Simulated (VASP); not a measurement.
# Ca (Im-3m) in VASP: notebook

Ca is run at these levels: r2SCAN; tasks: single point.

All numbers are computed with VASP 6.6.1; they aren't measurements. Logs are shortened: lines on timing, memory, paths and dates and some standing lists are left out, and cuts for length are marked.

### Step 1. The cell of the first run

The structure is cubic, space group Im-3m (No. 229). The conventional cell has a = 4.480 Å, b = 4.480 Å, c = 4.480 Å, α = 90.00°, β = 90.00°, γ = 90.00°. Within 5.1 Å of Ca (site symmetry m-3m) lie 14 Ca at 3.88 to 4.48 Å.

This isn't the form of Ca at room conditions, which is fcc.

### Step 2. Single point, r2SCAN

The input, POSCAR:

```
Ca
1.0
   -2.2400000000      2.2400000000      2.2400000000
    2.2400000000     -2.2400000000      2.2400000000
    2.2400000000      2.2400000000     -2.2400000000
Ca
1
Direct
    0.0000000000      0.0000000000      0.0000000000
```

The input, INCAR.step1:

```
PREC = Accurate
ENCUT = 520
ISMEAR = 0
SIGMA = 0.1
LREAL = F
LASPH = T
NELM = 80
NBANDS = 11
GGA = PE
ALGO = Normal
EDIFF = 1E-4
LWAVE = T
LCHARG = F
```

The input, INCAR.step2:

```
PREC = Accurate
ENCUT = 520
EDIFF = 1E-6
ISMEAR = 0
SIGMA = 0.1
LREAL = F
LASPH = T
NELM = 80
ALGO = Normal
ISIF = 2
LWAVE = F
LCHARG = F
METAGGA = R2SCAN
LMIXTAU = T
NBANDS = 11
ISTART = 1
```

The input, KPOINTS:

```
Automatic mesh
0
Gamma
  6 6 6
```

Potentials or basis: VASP PAW PBE potentials, release 64 (Ca_sv).

Run with:

```
$ cat potpaw_PBE.64/Ca_sv/POTCAR > POTCAR
$ cp INCAR.step1 INCAR
$ mpirun -np 1 vasp_std > vasp.out
$ cp INCAR.step2 INCAR
$ mpirun -np 1 vasp_std > vasp.out
```

OUTCAR:

```text
PREC = Accurate
   ENCUT = 520
   EDIFF = 1E-6
   ISMEAR = 0
   LREAL = F
   LASPH = T
   NELM = 80
   ISIF = 2
   METAGGA = R2SCAN
   ISTART = 1

 ion  position               nearest neighbor table
   1  0.000  0.000  0.000-

  LATTYP: Found a body centered cubic cell.
 ALAT       =     4.4800000000

  Lattice vectors:

 A1 = (  -2.2400000000,   2.2400000000,   2.2400000000)
 A2 = (   2.2400000000,  -2.2400000000,   2.2400000000)
 A3 = (   2.2400000000,   2.2400000000,  -2.2400000000)

Analysis of symmetry for initial positions (statically):
=====================================================================
 Subroutine PRICEL returns:
 Original cell was already a primitive cell.

 Routine SETGRP: Setting up the symmetry group for a
 body centered cubic supercell.

 Subroutine GETGRP returns: Found 48 space group operations
 (whereof 48 operations were pure point group operations)
 out of a pool of 48 trial point group operations.

The static configuration has the point symmetry O_h .

Analysis of symmetry for dynamics (positions and initial velocities):
=====================================================================
 Subroutine PRICEL returns:
 Original cell was already a primitive cell.

 Routine SETGRP: Setting up the symmetry group for a
 body centered cubic supercell.

 Subroutine GETGRP returns: Found 48 space group operations
 (whereof 48 operations were pure point group operations)
 out of a pool of 48 trial point group operations.

The dynamic configuration has the point symmetry O_h .

 Subroutine INISYM returns: Found 48 space group operations
 (whereof 48 operations are pure point group operations),
 and found     1 'primitive' translations

----------------------------------------------------------------------------------------

                                     Primitive cell

  volume of cell :      44.9577

  direct lattice vectors                    reciprocal lattice vectors
    -2.240000000  2.240000000  2.240000000     0.000000000  0.223214286  0.223214286
     2.240000000 -2.240000000  2.240000000     0.223214286  0.000000000  0.223214286
     2.240000000  2.240000000 -2.240000000     0.223214286  0.223214286  0.000000000

  length of vectors
     3.879793809  3.879793809  3.879793809     0.315672670  0.315672670  0.315672670

  position of ions in fractional coordinates (direct lattice)
     0.000000000  0.000000000  0.000000000

  ion indices of the primitive-cell ions
   primitive index   ion index
                 1           1

----------------------------------------------------------------------------------------

 KPOINTS: Automatic mesh

Automatic generation of k-mesh.
 Grid dimensions read from file:
 generate k-points for:    6    6    6

 Generating k-lattice:

  Cartesian coordinates                     Fractional coordinates (reciprocal lattice)
     0.000000000  0.037202381  0.037202381     0.166666667  0.000000000  0.000000000
     0.037202381  0.000000000  0.037202381     0.000000000  0.166666667  0.000000000
     0.037202381  0.037202381  0.000000000     0.000000000  0.000000000  0.166666667

  Length of vectors
     0.052612112  0.052612112  0.052612112

  Shift w.r.t. Gamma in fractional coordinates (k-lattice)
     0.000000000  0.000000000  0.000000000

 Subroutine IBZKPT returns following result:
 ===========================================

 Found     16 irreducible k-points:

 Following reciprocal coordinates:
            Coordinates               Weight
  0.000000  0.000000  0.000000      1.000000
  0.166667  0.000000  0.000000     12.000000
  0.333333  0.000000  0.000000     12.000000
  0.500000  0.000000  0.000000      6.000000
  0.166667  0.166667  0.000000     24.000000
  0.333333  0.166667  0.000000     48.000000
[... 8 lines left out ...]
  0.500000  0.500000  0.333333     12.000000
  0.500000  0.500000  0.500000      1.000000
   k-points           NKPTS =     16   k-points in BZ     NKDIM =     16   number of bands    NBANDS=     11
   number of dos      NEDOS =    301   number of ions     NIONS =      1
   total plane-waves  NPLWV =  27000
   dimension x,y,z NGX =    30 NGY =   30 NGZ =   30
   dimension x,y,z NGXF=    60 NGYF=   60 NGZF=   60
   ions per type =               1
   NGX,Y,Z   is equivalent  to a cutoff of  12.85, 12.85, 12.85 a.u.
   NGXF,Y,Z  is equivalent  to a cutoff of  25.71, 25.71, 25.71 a.u.
 SYSTEM =  unknown system
   PREC   = accura    normal or accurate (medium, high low for compatibility)
   ISTART =      1    job   : 0-new  1-cont  2-samecut
   ICHARG =      0    charge: 1-file 2-atom 10-const
   ISPIN  =      1    spin polarized calculation?
   LNONCOLLINEAR =      F non collinear calculations
   LSORBIT =      F    spin-orbit coupling
   LASPH  =      T    aspherical Exc in radial PAW
   ENCUT  =  520.0 eV  38.22 Ry    6.18 a.u.   7.21  7.21  7.21*2*pi/ulx,y,z
   NELM   =     80;   NELMIN=  2; NELMDL=  0     # of ELM steps
   EDIFF  = 0.1E-05   stopping-criterion for ELM
   LREAL  =      F    real-space projection
   EDIFFG = 0.1E-04   stopping-criterion for IOM
   NSW    =      0    number of steps for IOM
   IBRION =     -1    ionic relax: 0-MD 1-quasi-New 2-CG
   NFREE  =      0    steps in history (QN), initial steepest desc. (CG)
   ISIF   =      2    stress and relaxation
   ISYM   =      2    0-nonsym 1-usesym 2-fastsym
   POTIM  = 0.5000    time-step for ionic-motion
   TEBEG  =    0.0;   TEEND  =   0.0 temperature during run
   PSTRESS=    0.0 pullay stress
   NELECT =      10.0000    total number of electrons
   NUPDOWN=      -1.0000    fix difference up-down
   EMIN   =  10.00;   EMAX   =-10.00  energy-range for DOS
   EFERMI =   0.00;   METHOD = LEGACY
   ISMEAR =     0;   SIGMA  =   0.10  broadening in eV -4-tet -1-fermi 0-gaus
   EFERMI_NEDOS =   21; number of points for ismear=-14 and -15
   IALGO  =     38    algorithm
   IMIX   =      4    mixing-type and parameters
     AMIX     =   0.40;   BMIX     =  1.00
     AMIX_MAG =   1.60;   BMIX_MAG =  1.00
  volume/ion in A,a.u.               =      44.96       303.39
  Fermi-wavevector in a.u.,A,eV,Ry     =   0.991913  1.874443 13.386649  0.983891
  Thomas-Fermi vector in A             =   2.123688
   LORBIT       =      0    0 simple, 1 ext, 2 COOP (PROOUT), +10 PAW based schemes
   METAGGA = R2SCAN    functional components
   LHFCALC =     F    Hartree Fock is set to
   AEXX    =    0.0000 exact exchange contribution
   IVDW    =     0    specifies the selected vdW correction
   LEPSILON=     F    determine dielectric tensor
   LRPA    =     F    only Hartree local field effects (RPA)
 non-spin polarized calculation
 Gauss-broadening in eV      SIGMA  =   0.10
  energy-cutoff  :      520.00
  volume of cell :       44.96
 maximum number of plane-waves:      1264
 NGX is ok and might be reduce to    30

 number of electron      10.0000002 magnetization

 Free energy of the ion-electron system (eV)
  ---------------------------------------------------
  ext. energy  EPLUGINS =         0.00000000
  ---------------------------------------------------
  free energy    TOTEN  =        -7.01661696 eV

  energy without entropy =       -7.00760258  energy(sigma->0) =       -7.01210977

 E-fermi :   1.8168     XC(G=0):  -8.0162

 val. band max:        1.7827473261   @ k =   0.3333   0.1667   0.1667
 cond. band min:       1.8456537477   @ k =   0.3333   0.1667   0.1667
 fundamental gap:      0.0629064216
 Fermi energy:         1.8167725079

 k-point     1 :       0.0000    0.0000    0.0000
  band No.  band energies     occupation
      1     -42.2028      2.00000
      2     -22.2341      2.00000
      3     -22.2340      2.00000
      4     -22.2340      2.00000
      5      -2.4164      2.00000
      6       4.3625      0.00000
      7       4.3625      0.00000
      8       4.3625      0.00000
      9       5.3945      0.00000
     10       5.3945      0.00000
     11      12.2587      0.00000

 k-point     2 :       0.1667    0.0000    0.0000
  band No.  band energies     occupation
      1     -42.1998      2.00000
      2     -22.2638      2.00000
      3     -22.2439      2.00000
      4     -22.2340      2.00000
      5      -1.9188      2.00000
      6       4.0497      0.00000
      7       4.0763      0.00000
      8       4.7227      0.00000
      9       5.1899      0.00000
     10       5.4096      0.00000
     11      11.1249      0.00000

 k-point     3 :       0.3333    0.0000    0.0000
  band No.  band energies     occupation
      1     -42.1940      2.00000
      2     -22.3225      2.00000
      3     -22.2637      2.00000
      4     -22.2339      2.00000
      5      -0.5564      2.00000
      6       2.9066      0.00000
      7       3.5891      0.00000
      8       5.2898      0.00000
      9       5.5353      0.00000
     10       5.6641      0.00000
     11       8.4751      0.00000

 k-point     4 :       0.5000    0.0000    0.0000
  band No.  band energies     occupation
      1     -42.1911      2.00000
      2     -22.3514      2.00000
      3     -22.2735      2.00000
      4     -22.2338      2.00000
      5       0.9675      2.00000
      6       1.6122      1.99619
      7       3.3763      0.00000
      8       5.3006      0.00000
      9       5.6645      0.00000
     10       6.3894      0.00000
     11       7.3548      0.00000
[... 127 lines left out ...]
 k-point    14 :      -0.3333    0.3333    0.3333
  band No.  band energies     occupation
      1     -42.1868      2.00000
      2     -22.3113      2.00000
      3     -22.2966      2.00000
      4     -22.2966      2.00000
      5       0.9092      2.00000
      6       2.6658      0.00000
      7       4.4311      0.00000
      8       4.4311      0.00000
      9       5.1661      0.00000
     10       5.6712      0.00000
     11       8.5925      0.00000

 k-point    15 :       0.5000    0.5000    0.3333
  band No.  band energies     occupation
      1     -42.1844      2.00000
      2     -22.3269      2.00000
      3     -22.3075      2.00000
      4     -22.2977      2.00000
      5       1.8695      0.45621
      6       2.0524      0.00086
      7       4.3440      0.00000
      8       4.6009      0.00000
      9       5.7962      0.00000
     10       6.2275      0.00000
     11       6.9496      0.00000

 k-point    16 :       0.5000    0.5000    0.5000
  band No.  band energies     occupation
      1     -42.1821      2.00000
      2     -22.3188      2.00000
      3     -22.3188      2.00000
      4     -22.3188      2.00000
      5       2.0005      0.00935
      6       2.0005      0.00935
      7       5.7186      0.00000
      8       5.7186      0.00000
      9       5.7187      0.00000
     10       6.1751      0.00000
     11       6.1752      0.00000

------------------------ aborting loop because EDIFF is reached ----------------------------------------

  FORCE on cell =-STRESS in cart. coord.  units (eV):
  Direction    XX          YY          ZZ          XY          YZ          ZX
  --------------------------------------------------------------------------------------
  -------------------------------------------------------------------------------------
  Total       -0.1459357     -0.1459357     -0.1459357     -0.0000000     -0.0000000     -0.0000000
  in kB       -5.2007754     -5.2007754     -5.2007754     -0.0000000     -0.0000000     -0.0000000
  external PRESSURE =      -5.2007754 kB  Pullay stress =       0.0000000 kB

 VOLUME and BASIS-vectors are now :
 -----------------------------------------------------------------------------
  energy-cutoff  :      520.00
  volume of cell :       44.96
      direct lattice vectors                 reciprocal lattice vectors
    -2.240000000  2.240000000  2.240000000     0.000000000  0.223214286  0.223214286
     2.240000000 -2.240000000  2.240000000     0.223214286  0.000000000  0.223214286
     2.240000000  2.240000000 -2.240000000     0.223214286  0.223214286  0.000000000

 POSITION                                       TOTAL-FORCE (eV/Angst)
 -----------------------------------------------------------------------------------
      0.00000      0.00000      0.00000         0.000000     -0.000000     -0.000000
 -----------------------------------------------------------------------------------
    total drift:                               -0.000000     -0.000000      0.000000

  FREE ENERGIE OF THE ION-ELECTRON SYSTEM (eV)
  ---------------------------------------------------
  free  energy   TOTEN  =        -7.0166169560 eV

  energy  without entropy=       -7.0076025796  energy(sigma->0) =       -7.01210977
```

Wall time 34 s (1 thread of Intel Xeon 6975P-C (Granite Rapids), shared host); peak memory 0.16 GiB.

Results:

* Free energy: -7.0166 eV
* Pressure: -0.5 GPa
* Band gap on the k mesh: zero (bands 5 and 6 overlap by 0.39 eV)

Caveat: the PAW data sets were made with another functional, which shifts forces and pressure a little.

(Part 1 of 2 ends here.)

The gap in the log of VASP goes by the Fermi energy; the results here count the filled bands.